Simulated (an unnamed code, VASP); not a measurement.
# LiBr: VASP beside the unnamed code

The input INCAR:

```
SYSTEM = LiBr
ALGO = Normal
EDIFF = 1E-6
ENCUT = 750
GGA_COMPAT = .False.
ISIF = 2
ISMEAR = -1
LASPH = .True.
LCHARG = .False.
LREAL = .False.
LWAVE = .False.
NBANDS = 12
NELM = 120
PREC = Accurate
SIGMA = 0.05
```

File KPOINTS:

```
k-points
0
Gamma
  8 8 8
  0 0 0
```

The input POSCAR:

```
LiBr
1.0
    0.0000000000      2.7688667561      2.7688667561
    2.7688667561      0.0000000000      2.7688667561
    2.7688667561      2.7688667561      0.0000000000
Br Li
1 1
Direct
    0.5000000000      0.5000000000      0.5000000000
    0.0000000000      0.0000000000      0.0000000000
```

The input input.yaml:

```yaml
crystal:
  lattice:
    - [0.0, 2.7688667561, 2.7688667561]
    - [2.7688667561, 0.0, 2.7688667561]
    - [2.7688667561, 2.7688667561, 0.0]
  atoms:
    - { symbol: Br, position: [0.5, 0.5, 0.5] }
    - { symbol: Li, position: [0.0, 0.0, 0.0] }
hamiltonian:
  xc: lda
  pseudopotentials: { kind: paw }
kpoints:
  mp_grid: { grid: [8, 8, 8] }
scf:
  occupations: { method: fermi_dirac, width: 0.05 }
output:
  forces: true
  stress: true
  eigenvalues: true
```

Alike in both runs: task single point; functional LDA; k mesh 8 × 8 × 8; occupations fermi-dirac, width 0.05 eV; no spin polarisation.

```csv
,VASP,unnamed code
version,VASP 6.6.1,unnamed code
potentials or method,"VASP PAW LDA potentials, release 64 (Br, Li_sv)",unnamed-code PAW
plane-wave cutoff (eV),750,420
valence electrons in the cell,10,10
```

VASP gave:

| Quantity | Value |
| --- | --- |
| gap on the k mesh at the Fermi level (eV) | 4.57 |
| least direct gap on the mesh (eV) | 4.57 |
| pressure (GPa) | -3.2 |

Estimate the unnamed code's values.

gap on the k mesh at the Fermi level (eV): 4.56; least direct gap on the mesh (eV): 4.56; pressure (GPa): -3.2.

LDA's correlation is that of Perdew and Zunger in VASP and of Perdew and Wang (1992) in the unnamed code.

Run times:

- unnamed code: 0.96 s of wall time on 1 thread of an Intel Xeon at 2.3 GHz, started by `dft run input.yaml --threads 1 --pin off --max-ram 3584MiB --backend cpu --events-out ev --progress --plain --runs-dir out`.

Each run was timed once on a host shared with other jobs, which can slow it. A time includes anything else that the run computed. The unnamed code was a development build. These times show the scale of the cost.
